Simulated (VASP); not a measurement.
# Cd3Pd (Pm-3m) in VASP: relaxation of cell and atoms with LDA

Aim: the relaxation of cell and atoms of Cd3Pd with LDA.

Program: VASP 6.6.1. These are calculated values, not measurements. Logs are shortened: lines on timing, memory, paths and dates and some standing lists are left out, and cuts for length are marked.

**1. The cell of the first run**

The structure is cubic, space group Pm-3m (No. 221). Conventional cell: a = 4.318 Å, b = 4.318 Å, c = 4.318 Å, α = 90.00°, β = 90.00°, γ = 90.00°. Within 4.0 Å of Cd (site symmetry 4/mmm) lie 8 Cd at 3.05 Å and 4 Pd at 3.05 Å. Within 4.0 Å of Pd (site symmetry m-3m) lie 12 Cd at 3.05 Å.

**2. Relaxation of cell and atoms, LDA**

INCAR

```
SYSTEM = Cd3Pd
PREC = Accurate
ENCUT = 600
EDIFF = 1E-7
ISMEAR = -1
SIGMA = 0.05
LREAL = .FALSE.
LASPH = .TRUE.
NELM = 60
ALGO = Normal
ISIF = 3
LWAVE = .FALSE.
LCHARG = .FALSE.
GGA = CA
IBRION = 2
NSW = 100
EDIFFG = -0.005
```

KPOINTS

```
regular mesh
0
G
  8 8 8
  0 0 0
```

POSCAR

```
Cd3Pd
1.0
    4.3178387378      0.0000000000      0.0000000000
    0.0000000000      4.3178387378      0.0000000000
    0.0000000000      0.0000000000      4.3178387378
Cd Pd
3 1
Direct
    0.0000000000      0.5000000000      0.5000000000
    0.5000000000      0.0000000000      0.5000000000
    0.5000000000      0.5000000000      0.0000000000
    0.0000000000      0.0000000000      0.0000000000
```

Potentials or basis: VASP PAW LDA potentials, release 64 (Cd, Pd).

The run is started by

```
$ cat potpaw_LDA.64/Cd/POTCAR potpaw_LDA.64/Pd/POTCAR > POTCAR
$ mpirun -np 1 vasp_std > vasp.out
```

OUTCAR:

```text
SYSTEM = Cd3Pd
   PREC = Accurate
   ENCUT = 600
   EDIFF = 1E-7
   ISMEAR = -1
   LREAL = .FALSE.
   LASPH = .TRUE.
   NELM = 60
   ISIF = 3
   GGA = CA
   IBRION = 2
   NSW = 100
   EDIFFG = -0.005

 ion  position               nearest neighbor table
   1  0.000  0.500  0.500-   2 3.05   3 3.05   4 3.05   3 3.05   4 3.05   2 3.05   4 3.05   4 3.05
                             2 3.05   3 3.05   3 3.05   2 3.05
   2  0.500  0.000  0.500-   1 3.05   3 3.05   4 3.05   3 3.05   4 3.05   1 3.05   3 3.05   3 3.05
                             1 3.05   4 3.05   4 3.05   1 3.05
   3  0.500  0.500  0.000-   1 3.05   2 3.05   4 3.05   1 3.05   2 3.05   2 3.05   4 3.05   2 3.05
                             1 3.05   4 3.05   1 3.05   4 3.05
   4  0.000  0.000  0.000-   1 3.05   2 3.05   3 3.05   1 3.05   2 3.05   1 3.05   3 3.05   1 3.05
                             2 3.05   3 3.05   2 3.05   3 3.05

  LATTYP: Found a simple cubic cell.
 ALAT       =     4.3178387378

  Lattice vectors:

 A1 = (   4.3178387378,   0.0000000000,   0.0000000000)
 A2 = (   0.0000000000,   4.3178387378,   0.0000000000)
 A3 = (   0.0000000000,   0.0000000000,   4.3178387378)

Analysis of symmetry for initial positions (statically):
=====================================================================
 Subroutine PRICEL returns:
 Original cell was already a primitive cell.

 Routine SETGRP: Setting up the symmetry group for a
 simple cubic supercell.

 Subroutine GETGRP returns: Found 48 space group operations
 (whereof 48 operations were pure point group operations)
 out of a pool of 48 trial point group operations.

The static configuration has the point symmetry O_h .

Analysis of symmetry for dynamics (positions and initial velocities):
=====================================================================
 Subroutine PRICEL returns:
 Original cell was already a primitive cell.

 Routine SETGRP: Setting up the symmetry group for a
 simple cubic supercell.

 Subroutine GETGRP returns: Found 48 space group operations
 (whereof 48 operations were pure point group operations)
 out of a pool of 48 trial point group operations.

The dynamic configuration has the point symmetry O_h .

 Subroutine INISYM returns: Found 48 space group operations
 (whereof 48 operations are pure point group operations),
 and found     1 'primitive' translations

----------------------------------------------------------------------------------------

                                     Primitive cell

  volume of cell :      80.5006

  direct lattice vectors                    reciprocal lattice vectors
     4.317838738  0.000000000  0.000000000     0.231597348  0.000000000  0.000000000
     0.000000000  4.317838738  0.000000000     0.000000000  0.231597348  0.000000000
     0.000000000  0.000000000  4.317838738     0.000000000  0.000000000  0.231597348

  length of vectors
     4.317838738  4.317838738  4.317838738     0.231597348  0.231597348  0.231597348

  position of ions in fractional coordinates (direct lattice)
     0.000000000  0.500000000  0.500000000
     0.500000000  0.000000000  0.500000000
     0.500000000  0.500000000  0.000000000
     0.000000000  0.000000000  0.000000000

  ion indices of the primitive-cell ions
   primitive index   ion index
                 1           1
                 2           2
                 3           3
                 4           4

----------------------------------------------------------------------------------------

 KPOINTS: regular mesh

Automatic generation of k-mesh.
 Grid dimensions read from file:
 generate k-points for:    8    8    8

 Generating k-lattice:

  Cartesian coordinates                     Fractional coordinates (reciprocal lattice)
     0.028949668  0.000000000  0.000000000     0.125000000  0.000000000  0.000000000
     0.000000000  0.028949668  0.000000000     0.000000000  0.125000000  0.000000000
     0.000000000  0.000000000  0.028949668     0.000000000  0.000000000  0.125000000

  Length of vectors
     0.028949668  0.028949668  0.028949668

  Shift w.r.t. Gamma in fractional coordinates (k-lattice)
     0.000000000  0.000000000  0.000000000

 Subroutine IBZKPT returns following result:
 ===========================================

 Found     35 irreducible k-points:

 Following reciprocal coordinates:
            Coordinates               Weight
  0.000000  0.000000  0.000000      1.000000
  0.125000  0.000000  0.000000      6.000000
  0.250000  0.000000  0.000000      6.000000
  0.375000  0.000000  0.000000      6.000000
  0.500000  0.000000  0.000000      3.000000
  0.125000  0.125000  0.000000     12.000000
[... 16 lines left out ...]
  0.375000  0.375000  0.125000     24.000000
  0.500000  0.375000  0.125000     24.000000
 [... further k-points ...]
   k-points           NKPTS =     35   k-points in BZ     NKDIM =     35   number of bands    NBANDS=     27
   number of dos      NEDOS =    301   number of ions     NIONS =      4
   total plane-waves  NPLWV =  46656
   dimension x,y,z NGX =    36 NGY =   36 NGZ =   36
   dimension x,y,z NGXF=    72 NGYF=   72 NGZF=   72
   ions per type =               3   1
   NGX,Y,Z   is equivalent  to a cutoff of  13.86, 13.86, 13.86 a.u.
   NGXF,Y,Z  is equivalent  to a cutoff of  27.72, 27.72, 27.72 a.u.
 SYSTEM =  Cd3Pd
   PREC   = accura    normal or accurate (medium, high low for compatibility)
   ISTART =      0    job   : 0-new  1-cont  2-samecut
   ICHARG =      2    charge: 1-file 2-atom 10-const
   ISPIN  =      1    spin polarized calculation?
   LNONCOLLINEAR =      F non collinear calculations
   LSORBIT =      F    spin-orbit coupling
   LASPH  =      T    aspherical Exc in radial PAW
   ENCUT  =  600.0 eV  44.10 Ry    6.64 a.u.   8.62  8.62  8.62*2*pi/ulx,y,z
   NELM   =     60;   NELMIN=  2; NELMDL= -5     # of ELM steps
   EDIFF  = 0.1E-06   stopping-criterion for ELM
   LREAL  =      F    real-space projection
   EDIFFG = -.5E-02   stopping-criterion for IOM
   NSW    =    100    number of steps for IOM
   IBRION =      2    ionic relax: 0-MD 1-quasi-New 2-CG
   NFREE  =      1    steps in history (QN), initial steepest desc. (CG)
   ISIF   =      3    stress and relaxation
   ISYM   =      2    0-nonsym 1-usesym 2-fastsym
   POTIM  = 0.5000    time-step for ionic-motion
   TEBEG  =    0.0;   TEEND  =   0.0 temperature during run
   PSTRESS=    0.0 pullay stress
   NELECT =      46.0000    total number of electrons
   NUPDOWN=      -1.0000    fix difference up-down
   EMIN   =  10.00;   EMAX   =-10.00  energy-range for DOS
   EFERMI =   0.00;   METHOD = LEGACY
   ISMEAR =    -1;   SIGMA  =   0.05  broadening in eV -4-tet -1-fermi 0-gaus
   EFERMI_NEDOS =   21; number of points for ismear=-14 and -15
   IALGO  =     38    algorithm
   IMIX   =      4    mixing-type and parameters
     AMIX     =   0.40;   BMIX     =  1.00
     AMIX_MAG =   1.60;   BMIX_MAG =  1.00
  volume/ion in A,a.u.               =      20.13       135.81
  Fermi-wavevector in a.u.,A,eV,Ry     =   1.358504  2.567201 25.110014  1.845534
  Thomas-Fermi vector in A             =   2.485332
   LORBIT       =      0    0 simple, 1 ext, 2 COOP (PROOUT), +10 PAW based schemes
   GGA     = CA    functional components
   LHFCALC =     F    Hartree Fock is set to
   AEXX    =    0.0000 exact exchange contribution
   IVDW    =     0    specifies the selected vdW correction
   LEPSILON=     F    determine dielectric tensor
   LRPA    =     F    only Hartree local field effects (RPA)
 conjugate gradient relaxation of ions
 non-spin polarized calculation
  energy-cutoff  :      600.00
  volume of cell :       80.50
 maximum number of plane-waves:      2730
 NGX is ok and might be reduce to    36

--------------------------------------- Ionic step        1  -------------------------------------------

 number of electron      45.9999982 magnetization

 Free energy of the ion-electron system (eV)
  ---------------------------------------------------
  ext. energy  EPLUGINS =         0.00000000
  ---------------------------------------------------
  free energy    TOTEN  =       -11.58969949 eV

  energy without entropy =      -11.57473426  energy(sigma->0) =      -11.58221687

------------------------ aborting loop because EDIFF is reached ----------------------------------------

  FORCE on cell =-STRESS in cart. coord.  units (eV):
  Direction    XX          YY          ZZ          XY          YZ          ZX
  --------------------------------------------------------------------------------------
  -------------------------------------------------------------------------------------
  Total       -5.6940039     -5.6940039     -5.6940039     -0.0000000     -0.0000000     -0.0000000
  in kB     -113.3258759   -113.3258759   -113.3258759     -0.0000000     -0.0000000     -0.0000000
  external PRESSURE =    -113.3258759 kB  Pullay stress =       0.0000000 kB
[... 23 lines left out ...]
  energy  without entropy=      -11.5747342564  energy(sigma->0) =      -11.58221687

--------------------------------------- Ionic step        2  -------------------------------------------

 number of electron      46.0000019 magnetization

 E-fermi :   5.8548     XC(G=0): -12.9515

 val. band max:        5.8467016639   @ k =   0.3750   0.2500   0.2500
 cond. band min:       6.0696829180   @ k =   0.3750   0.3750   0.0000
 fundamental gap:      0.2229812541
 Fermi energy:         5.8547972768

 k-point     1 :       0.0000    0.0000    0.0000
  band No.  band energies     occupation
      1      -5.1363      2.00000
      2      -4.7226      2.00000
      3      -4.7226      2.00000
      4      -4.7226      2.00000
      5      -4.3574      2.00000
      6      -4.3574      2.00000
[... 709 lines left out ...]
     26      10.2382      0.00000
     27      11.9860      0.00000

 [... further k-points ...]
[... 5 lines left out ...]
  --------------------------------------------------------------------------------------
  -------------------------------------------------------------------------------------
  Total        4.1843962      4.1843962      4.1843962      0.0000000     -0.0000000      0.0000000
  in kB      103.0951399    103.0951399    103.0951399      0.0000000     -0.0000000      0.0000000
  external PRESSURE =     103.0951399 kB  Pullay stress =       0.0000000 kB
[... 137 lines left out ...]
  energy  without entropy=      -12.0189074869  energy(sigma->0) =      -12.02467731

--------------------------------------- Ionic step        6  -------------------------------------------

 number of electron      45.9999982 magnetization

 Free energy of the ion-electron system (eV)
  ---------------------------------------------------
  ext. energy  EPLUGINS =         0.00000000
  ---------------------------------------------------
  free energy    TOTEN  =       -12.03052646 eV

  energy without entropy =      -12.01900760  energy(sigma->0) =      -12.02476703

 E-fermi :   5.0887     XC(G=0): -12.5363

 val. band max:        5.0671509486   @ k =   0.2500   0.1250   0.0000
 cond. band min:       5.1137827292   @ k =   0.1250   0.0000   0.0000
 fundamental gap:      0.0466317806
 Fermi energy:         5.0886993389

 k-point     1 :       0.0000    0.0000    0.0000
  band No.  band energies     occupation
      1      -5.4337      2.00000
      2      -5.0967      2.00000
      3      -5.0967      2.00000
      4      -5.0967      2.00000
      5      -4.7424      2.00000
      6      -4.7424      2.00000
[... 709 lines left out ...]
     26       9.1688      0.00000
     27      10.8332      0.00000

 [... further k-points ...]
[... 5 lines left out ...]
  --------------------------------------------------------------------------------------
  -------------------------------------------------------------------------------------
  Total        0.0047129      0.0047129      0.0047129      0.0000000      0.0000000     -0.0000000
  in kB        0.1081000      0.1081000      0.1081000      0.0000000      0.0000000     -0.0000000
  external PRESSURE =       0.1081000 kB  Pullay stress =       0.0000000 kB
[... 19 lines left out ...]
  FREE ENERGIE OF THE ION-ELECTRON SYSTEM (eV)
  ---------------------------------------------------
  free  energy   TOTEN  =       -12.0305264634 eV

  energy  without entropy=      -12.0190075993  energy(sigma->0) =      -12.02476703

 reached required accuracy - stopping structural energy minimisation
```

It took 4.4 min on 1 thread of Intel Xeon Platinum 8175M at 2.50GHz (Skylake/Cascade Lake), shared host; peak memory 0.24 GiB.

Results:

| Item | Value |
| --- | --- |
| Free energy | -12.0305 eV |
| Relaxed volume | 17.46 Å³/atom |
| Relaxed cell | a = 4.118 Å, b = 4.118 Å, c = 4.118 Å, α = 90.00°, β = 90.00°, γ = 90.00° |
| Space group after relaxing (to 0.1 Å) | Pm-3m (No. 221) |
| Energy gained by relaxing | 110.2 meV/atom |
| Ionic steps | 6 |
| Pressure after relaxing | 0.0 GPa |
| Band gap on the k mesh | zero (bands 23 and 24 overlap by 5.50 eV) |

Step by step:
```tsv
step	energy change (eV)	largest force (eV/Å)	pressure (GPa)	volume (Å³)
1	0.0000	0.0000	-11.33	80.50
2	-0.2971	0.0000	10.31	65.03
3	-0.4408	0.0000	-0.08	69.91
4	-0.4407	0.0000	0.26	69.71
5	-0.4407	0.0000	-0.20	69.98
6	-0.4408	0.0000	0.01	69.85
```

Final structure:
```
CELL_PARAMETERS angstrom
4.11837 0.00000 0.00000
0.00000 4.11837 0.00000
0.00000 0.00000 4.11837
ATOMIC_POSITIONS crystal
Cd 0.00000 0.50000 0.50000
Cd 0.50000 0.00000 0.50000
Cd 0.50000 0.50000 0.00000
Pd 0.00000 0.00000 0.00000
```

Levels at points of the mesh, in eV from the Fermi level:
| k point | band 19 | band 20 | band 21 | band 22 | band 23 | band 24 | band 25 | band 26 | band 27 |
| --- | --- | --- | --- | --- | --- | --- | --- | --- | --- |
| (0.00, 0.00, 0.00) | -2.30 | -2.30 | -2.30 | -0.39 | -0.39 | -0.39 | 3.95 | 3.95 | 4.47 |
| (0.50, 0.00, 0.00) | -3.22 | -3.10 | -2.40 | -2.35 | 3.54 | 3.58 | 3.58 | 3.79 | 3.79 |
| (0.50, 0.50, 0.00) | -3.75 | -3.02 | -3.02 | -2.48 | -1.33 | -1.17 | 5.73 | 6.39 | 6.66 |
| (0.50, 0.50, 0.50) | -2.99 | -2.26 | -2.26 | -1.96 | -1.96 | -1.96 | 1.11 | 1.11 | 1.11 |

The gap in the log of VASP goes by the Fermi energy; the results here count the filled bands.